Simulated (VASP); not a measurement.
# InP (Fm-3m) in VASP: a series of runs

Runs on InP. Level: PBE. Tasks: vibrations by perturbation theory.

Program: VASP 6.6.1. These are calculated values, not measurements. Logs are shortened: lines on timing, memory, paths and dates and some standing lists are left out, and cuts for length are marked.

## Step 1: The cell of the first run

It takes space group Fm-3m (No. 225, cubic). Conventional cell: a = 5.417 Å, b = 5.417 Å, c = 5.417 Å, α = 90.00°, β = 90.00°, γ = 90.00°. Within 3.6 Å of In (site symmetry m-3m) lie 6 P at 2.71 Å. Within 3.6 Å of P (site symmetry m-3m) lie 6 In at 2.71 Å.

## Step 2: Vibrations by perturbation theory, PBE

The input, INCAR:

```
SYSTEM = InP
PREC     = Accurate       ! precision mode
ENCUT    = 520            ! plane-wave cutoff, eV
EDIFF    = 1E-8           ! SCF threshold, eV
ISMEAR   = -1             ! smearing method
SIGMA    = 0.15           ! smearing width, eV
LREAL    = .FALSE.        ! projectors in reciprocal space
LASPH    = .TRUE.         ! aspherical terms in the spheres
NELM     = 60             ! most SCF steps
ALGO     = Normal         ! electronic algorithm
ISIF     = 2              ! what is computed and relaxed
LWAVE    = .FALSE.        ! write WAVECAR
LCHARG   = .FALSE.        ! write CHGCAR
GGA      = PE             ! functional
NBANDS   = 16             ! bands
IBRION   = 8              ! ionic algorithm
NSW      = 1              ! ionic steps
```

The input, KPOINTS:

```
regular mesh
0
G
  14 14 14
  0 0 0
```

The input, POSCAR:

```
InP
1.0
    0.0000000000      2.7084948562      2.7084948562
    2.7084948562      0.0000000000      2.7084948562
    2.7084948562      2.7084948562      0.0000000000
In P
1 1
Direct
    0.0000000000      0.0000000000      0.0000000000
    0.5000000000      0.5000000000      0.5000000000
```

Potentials or basis: VASP PAW PBE potentials, release 64 (In_d, P).

Started as:

```sh
cat potpaw_PBE.64/In_d/POTCAR potpaw_PBE.64/P/POTCAR > POTCAR
mpirun -np 1 vasp_std > vasp.out
```

OUTCAR:

```text
SYSTEM = InP
   PREC = Accurate
   ENCUT = 520
   EDIFF = 1E-8
   ISMEAR = -1
   LREAL = .FALSE.
   LASPH = .TRUE.
   NELM = 60
   ISIF = 2
   GGA = PE
   IBRION = 8
   NSW = 1

 ion  position               nearest neighbor table
   1  0.000  0.000  0.000-   2 2.71   2 2.71   2 2.71   2 2.71   2 2.71   2 2.71
   2  0.500  0.500  0.500-   1 2.71   1 2.71   1 2.71   1 2.71   1 2.71   1 2.71

  LATTYP: Found a face centered cubic cell.
 ALAT       =     5.4169897124

  Lattice vectors:

 A1 = (   0.0000000000,   2.7084948562,   2.7084948562)
 A2 = (   2.7084948562,   0.0000000000,   2.7084948562)
 A3 = (   2.7084948562,   2.7084948562,   0.0000000000)

Analysis of symmetry for initial positions (statically):
=====================================================================
 Subroutine PRICEL returns:
 Original cell was already a primitive cell.

 Routine SETGRP: Setting up the symmetry group for a
 face centered cubic supercell.

 Subroutine GETGRP returns: Found 48 space group operations
 (whereof 48 operations were pure point group operations)
 out of a pool of 48 trial point group operations.

The static configuration has the point symmetry O_h .

Analysis of symmetry for dynamics (positions and initial velocities):
=====================================================================
 Subroutine PRICEL returns:
 Original cell was already a primitive cell.

 Routine SETGRP: Setting up the symmetry group for a
 face centered cubic supercell.

 Subroutine GETGRP returns: Found 48 space group operations
 (whereof 48 operations were pure point group operations)
 out of a pool of 48 trial point group operations.

The dynamic configuration has the point symmetry O_h .

 Subroutine INISYM returns: Found 48 space group operations
 (whereof 48 operations are pure point group operations),
 and found     1 'primitive' translations

[... 616 lines left out ...]
  external PRESSURE =      59.6396245 kB  Pullay stress =       0.0000000 kB

 VOLUME and BASIS-vectors are now :
 -----------------------------------------------------------------------------
  energy-cutoff  :      520.00
  volume of cell :       39.74
      direct lattice vectors                 reciprocal lattice vectors
     0.000000000  2.708494856  2.708494856    -0.184604375  0.184604375  0.184604375
     2.708494856  0.000000000  2.708494856     0.184604375 -0.184604375  0.184604375
     2.708494856  2.708494856  0.000000000     0.184604375  0.184604375 -0.184604375

 POSITION                                       TOTAL-FORCE (eV/Angst)
 -----------------------------------------------------------------------------------
      0.00000      0.00000      0.00000        -0.000000      0.000000     -0.000000
      2.70849      2.70849      2.70849         0.000000     -0.000000      0.000000
 -----------------------------------------------------------------------------------
    total drift:                               -0.000000      0.000000      0.000000

  FREE ENERGIE OF THE ION-ELECTRON SYSTEM (eV)
  ---------------------------------------------------
  free  energy   TOTEN  =        -7.9039017263 eV

  energy  without entropy=       -7.8382323933  energy(sigma->0) =       -7.87106706

[... ionic steps 2 to 3 ...]

--------------------------------------- Ionic step        4  -------------------------------------------

------------------------ aborting loop because EDIFF is reached ----------------------------------------

[... ionic steps 5 to 6 ...]

--------------------------------------- Ionic step        7  -------------------------------------------

 Free energy of the ion-electron system (eV)
  ---------------------------------------------------
  ---------------------------------------------------
  free energy    TOTEN  =        -0.04767536 eV

  energy without entropy =       -0.04767536

------------------------ aborting loop because EDIFF is reached ----------------------------------------

 INTERNAL STRAIN TENSOR  FOR ION    2  DIRECTION 1   (eV/Angst):
 -----------------------------------------------------------------------------
    -0.05111  0.00000  0.00000
     0.00000  0.03395 -0.00000
    -0.00000 -0.00000  0.03395

 INTERNAL STRAIN TENSOR FOR ION    2 for displacements in x,y,z  (eV/Angst):
          X           Y           Z          XY          YZ          ZX
  --------------------------------------------------------------------------------
  x     0.00000     0.00000     0.00000     0.00000     0.00000     0.00000
  y     0.00000     0.00000     0.00000     0.00000     0.00000     0.00000
  z     0.00000     0.00000     0.00000     0.00000     0.00000     0.00000

 SECOND DERIVATIVES (NOT SYMMETRIZED)
 ------------------------------------
               1X          1Y          1Z          2X          2Y          2Z
  1X    -3.230753    0.000000    0.000000    3.230753    0.000000    0.000000
  1Y     0.000000   -3.230753    0.000000    0.000000    3.230753    0.000000
  1Z     0.000000    0.000000   -3.230753    0.000000    0.000000    3.230753
  2X     3.218129    0.000000    0.000000   -3.218129    0.000000    0.000000
  2Y     0.000000    3.218129    0.000000    0.000000   -3.218129    0.000000
  2Z     0.000000    0.000000    3.218129    0.000000    0.000000   -3.218129

 Eigenvectors and eigenvalues of the dynamical matrix
 ----------------------------------------------------

   1 f  =    5.680622 THz    35.692403 2PiTHz  189.485167 cm-1    23.493156 meV
             X         Y         Z           dx          dy          dz
      0.000000  0.000000  0.000000     0.000000    0.000000   -0.461635
      2.708495  2.708495  2.708495     0.000000    0.000000    0.887070
[... 21 lines left out ...]
   6 f/i=    0.004554 THz     0.028611 2PiTHz    0.151893 cm-1     0.018832 meV
             X         Y         Z           dx          dy          dz
      0.000000  0.000000  0.000000     0.156836   -0.364813   -0.793226
      2.708495  2.708495  2.708495     0.081618   -0.189850   -0.412798

--------------------------------------------------------------------------------------------------------

 ELASTIC MODULI CONTR FROM IONIC RELAXATION (kBar)
 Direction    XX          YY          ZZ          XY          YZ          ZX
 --------------------------------------------------------------------------------
 XX           0.0000      0.0000      0.0000      0.0000      0.0000      0.0000
 YY           0.0000      0.0000      0.0000      0.0000      0.0000      0.0000
 ZZ           0.0000      0.0000      0.0000      0.0000      0.0000      0.0000
 XY           0.0000      0.0000      0.0000      0.0000      0.0000      0.0000
 YZ           0.0000      0.0000      0.0000      0.0000      0.0000      0.0000
 ZX           0.0000      0.0000      0.0000      0.0000      0.0000      0.0000
 --------------------------------------------------------------------------------
```

Run time: 7.6 min. Hardware: 1 thread of AMD EPYC 7R13 (Zen 3), shared host; peak memory 0.4 GiB.

What came out:

- Highest phonon frequency at Γ, LO-TO splitting left out: 189 cm⁻¹

Phonon frequencies in cm⁻¹ (negative: imaginary):
```tsv
q point	frequencies
(0.000, 0.000, 0.000)	0 0 0 189 189 189
```

Caveat: the cell stands under pressure or tension, which shifts response properties; spin-orbit coupling is left out, which moves the levels of the heavy elements.

## Step 3: Vibrations by perturbation theory, PBE

This run uses another cell than the first one, of 15.46 Å³/atom.

The input, INCAR:

```
  ALGO = Normal
  EDIFF = 1E-8
  ENCUT = 520
  GGA = PE
  IBRION = 8
  ISIF = 2
  ISMEAR = -1
  LASPH = T
  LCHARG = F
  LREAL = F
  LWAVE = F
  NELM = 100
  NSW = 1
  PREC = Accurate
  SIGMA = 0.15
```

The input, KPOINTS:

```
k-points
0
Gamma
  14 14 14
```

The input, POSCAR:

```
InP
1.0
    0.0000000000      2.4911211467      2.4911211467
    2.4911211467      0.0000000000      2.4911211467
    2.4911211467      2.4911211467      0.0000000000
In P
1 1
Direct
    0.0000000000      0.0000000000      0.0000000000
    0.5000000000      0.5000000000      0.5000000000
```

Potentials or basis: VASP PAW PBE potentials, release 64 (In_d, P).

Started as:

```sh
cat potpaw_PBE.64/In_d/POTCAR potpaw_PBE.64/P/POTCAR > POTCAR
mpirun -np 1 vasp_std > vasp.out
```

OUTCAR:

```text
EDIFF = 1E-8
   ENCUT = 520
   GGA = PE
   IBRION = 8
   ISIF = 2
   ISMEAR = -1
   LASPH = T
   LREAL = F
   NELM = 100
   NSW = 1
   PREC = Accurate

 ion  position               nearest neighbor table
   1  0.000  0.000  0.000-   2 2.49   2 2.49   2 2.49   2 2.49   2 2.49   2 2.49
   2  0.500  0.500  0.500-   1 2.49   1 2.49   1 2.49   1 2.49   1 2.49   1 2.49

  LATTYP: Found a face centered cubic cell.
 ALAT       =     4.9822422934

  Lattice vectors:

 A1 = (   0.0000000000,   2.4911211467,   2.4911211467)
 A2 = (   2.4911211467,   0.0000000000,   2.4911211467)
 A3 = (   2.4911211467,   2.4911211467,   0.0000000000)

Analysis of symmetry for initial positions (statically):
=====================================================================
 Subroutine PRICEL returns:
 Original cell was already a primitive cell.

 Routine SETGRP: Setting up the symmetry group for a
 face centered cubic supercell.

 Subroutine GETGRP returns: Found 48 space group operations
 (whereof 48 operations were pure point group operations)
 out of a pool of 48 trial point group operations.

The static configuration has the point symmetry O_h .

Analysis of symmetry for dynamics (positions and initial velocities):
=====================================================================
 Subroutine PRICEL returns:
 Original cell was already a primitive cell.

 Routine SETGRP: Setting up the symmetry group for a
 face centered cubic supercell.

 Subroutine GETGRP returns: Found 48 space group operations
 (whereof 48 operations were pure point group operations)
 out of a pool of 48 trial point group operations.

The dynamic configuration has the point symmetry O_h .

 Subroutine INISYM returns: Found 48 space group operations
 (whereof 48 operations are pure point group operations),
 and found     1 'primitive' translations

----------------------------------------------------------------------------------------

                                     Primitive cell

  volume of cell :      30.9182

  direct lattice vectors                    reciprocal lattice vectors
     0.000000000  2.491121147  2.491121147    -0.200712840  0.200712840  0.200712840
     2.491121147  0.000000000  2.491121147     0.200712840 -0.200712840  0.200712840
     2.491121147  2.491121147  0.000000000     0.200712840  0.200712840 -0.200712840

  length of vectors
     3.522977311  3.522977311  3.522977311     0.347644837  0.347644837  0.347644837

  position of ions in fractional coordinates (direct lattice)
     0.000000000  0.000000000  0.000000000
     0.500000000  0.500000000  0.500000000

  ion indices of the primitive-cell ions
   primitive index   ion index
                 1           1
                 2           2

[... 142 lines left out ...]
     13      18.7460      0.00000
[... 354 lines left out ...]
  band No.  band energies     occupation
      1      -3.5709      2.00000
      2      -3.2954      2.00000
      3      -3.2895      2.00000
      4      -3.1501      2.00000
      5      -3.0925      2.00000
      6      -1.8052      2.00000
      7       7.3408      2.00000
      8      10.0279      1.99997
      9      10.7295      1.99700
     10      14.4993      0.00000
     11      16.4927      0.00000
     12      18.2739      0.00000
     13      18.7551      0.00000

 [... further k-points ...]

------------------------ aborting loop because EDIFF is reached ----------------------------------------

  FORCE on cell =-STRESS in cart. coord.  units (eV):
  Direction    XX          YY          ZZ          XY          YZ          ZX
  --------------------------------------------------------------------------------------
  -------------------------------------------------------------------------------------
  Total        9.6281406      9.6281406      9.6281406     -0.0000000     -0.0000000      0.0000000
  in kB      498.9286759    498.9286759    498.9286759     -0.0000000     -0.0000000      0.0000000
  external PRESSURE =     498.9286759 kB  Pullay stress =       0.0000000 kB

 VOLUME and BASIS-vectors are now :
 -----------------------------------------------------------------------------
  energy-cutoff  :      520.00
  volume of cell :       30.92
      direct lattice vectors                 reciprocal lattice vectors
     0.000000000  2.491121147  2.491121147    -0.200712840  0.200712840  0.200712840
     2.491121147  0.000000000  2.491121147     0.200712840 -0.200712840  0.200712840
     2.491121147  2.491121147  0.000000000     0.200712840  0.200712840 -0.200712840

 POSITION                                       TOTAL-FORCE (eV/Angst)
 -----------------------------------------------------------------------------------
      0.00000      0.00000      0.00000        -0.000000      0.000000      0.000000
      2.49112      2.49112      2.49112         0.000000     -0.000000     -0.000000
 -----------------------------------------------------------------------------------
    total drift:                               -0.000000      0.000000      0.000000

  FREE ENERGIE OF THE ION-ELECTRON SYSTEM (eV)
  ---------------------------------------------------
  free  energy   TOTEN  =        -6.6063718750 eV

  energy  without entropy=       -6.5563703923  energy(sigma->0) =       -6.58137113

[... ionic steps 2 to 3 ...]

--------------------------------------- Ionic step        4  -------------------------------------------

------------------------ aborting loop because EDIFF is reached ----------------------------------------

[... ionic steps 5 to 6 ...]

--------------------------------------- Ionic step        7  -------------------------------------------

 Free energy of the ion-electron system (eV)
  ---------------------------------------------------
  ---------------------------------------------------
  free energy    TOTEN  =        -0.04814612 eV

  energy without entropy =       -0.04814612

------------------------ aborting loop because EDIFF is reached ----------------------------------------

 INTERNAL STRAIN TENSOR  FOR ION    2  DIRECTION 1   (eV/Angst):
 -----------------------------------------------------------------------------
    -0.07432  0.00000  0.00000
     0.00000  0.03800  0.00000
     0.00000  0.00000  0.03800

 INTERNAL STRAIN TENSOR FOR ION    2 for displacements in x,y,z  (eV/Angst):
          X           Y           Z          XY          YZ          ZX
  --------------------------------------------------------------------------------
  x     0.00000     0.00000     0.00000     0.00000     0.00000     0.00000
  y     0.00000     0.00000     0.00000     0.00000     0.00000     0.00000
  z     0.00000     0.00000     0.00000     0.00000     0.00000     0.00000

 SECOND DERIVATIVES (NOT SYMMETRIZED)
 ------------------------------------
               1X          1Y          1Z          2X          2Y          2Z
  1X   -10.090835    0.000000    0.000000   10.090835    0.000000    0.000000
  1Y     0.000000  -10.090835    0.000000    0.000000   10.090835    0.000000
  1Z     0.000000    0.000000  -10.090835    0.000000    0.000000   10.090835
  2X    10.079319    0.000000    0.000000  -10.079319    0.000000    0.000000
  2Y     0.000000   10.079319    0.000000    0.000000  -10.079319    0.000000
  2Z     0.000000    0.000000   10.079319    0.000000    0.000000  -10.079319

 Eigenvectors and eigenvalues of the dynamical matrix
 ----------------------------------------------------

   1 f  =   10.050356 THz    63.148250 2PiTHz  335.243794 cm-1    41.564914 meV
             X         Y         Z           dx          dy          dz
      0.000000  0.000000  0.000000    -0.461131    0.000000    0.000000
      2.491121  2.491121  2.491121     0.887332    0.000000    0.000000
[... 21 lines left out ...]
   6 f/i=    0.002348 THz     0.014752 2PiTHz    0.078316 cm-1     0.009710 meV
             X         Y         Z           dx          dy          dz
      0.000000  0.000000  0.000000     0.000000    0.000000    0.887332
      2.491121  2.491121  2.491121     0.000000    0.000000    0.461131

--------------------------------------------------------------------------------------------------------

 ELASTIC MODULI CONTR FROM IONIC RELAXATION (kBar)
 Direction    XX          YY          ZZ          XY          YZ          ZX
 --------------------------------------------------------------------------------
 XX           0.0000      0.0000      0.0000      0.0000      0.0000      0.0000
 YY           0.0000      0.0000      0.0000      0.0000      0.0000      0.0000
 ZZ           0.0000      0.0000      0.0000      0.0000      0.0000      0.0000
 XY           0.0000      0.0000      0.0000      0.0000      0.0000      0.0000
 YZ           0.0000      0.0000      0.0000      0.0000      0.0000      0.0000
 ZX           0.0000      0.0000      0.0000      0.0000      0.0000      0.0000
 --------------------------------------------------------------------------------
```

OSZICAR:

```text
N       E                     dE             d eps       ncg     rms          rms(c)
DAV:   1     0.116382799812E+03    0.11638E+03   -0.89893E+03  2732   0.182E+03
DAV:   2    -0.148540602164E+00   -0.11653E+03   -0.11313E+03  2869   0.365E+02
DAV:   3    -0.690141459914E+01   -0.67529E+01   -0.65796E+01  3499   0.876E+01
DAV:   4    -0.705694612436E+01   -0.15553E+00   -0.15524E+00  3239   0.127E+01
[... 45 lines left out ...]
RMM:   8    -0.481464735443E-01   -0.10467E-05   -0.80074E-08 12341   0.180E-03    0.262E-03
RMM:   9    -0.481460924814E-01    0.38106E-06    0.35469E-07 11594   0.729E-04    0.460E-04
RMM:  10    -0.481461667694E-01   -0.74288E-07    0.85108E-08 12403   0.280E-04    0.748E-05
RMM:  11    -0.481461306496E-01    0.36120E-07   -0.16337E-07 12682   0.107E-04    0.376E-05
RMM:  12    -0.481461239289E-01    0.67207E-08    0.11679E-08 12618   0.420E-05    0.212E-05
 Linear response finished
```

Wall time 2.9 min (1 thread of Intel Xeon 6975P-C (Granite Rapids), shared host); peak memory 0.37 GiB.

What came out:

| Property | Result |
| --- | --- |
| Highest phonon frequency at Γ, LO-TO splitting left out | 335 cm⁻¹ |

Phonon frequencies in cm⁻¹ (negative: imaginary):
```
              q point        frequencies
(0.000, 0.000, 0.000)  0 0 0 335 335 335
```

Caveat: the cell stands under pressure or tension, which shifts response properties; spin-orbit coupling is left out, which moves the levels of the heavy elements.

[end of part 1 of 2]
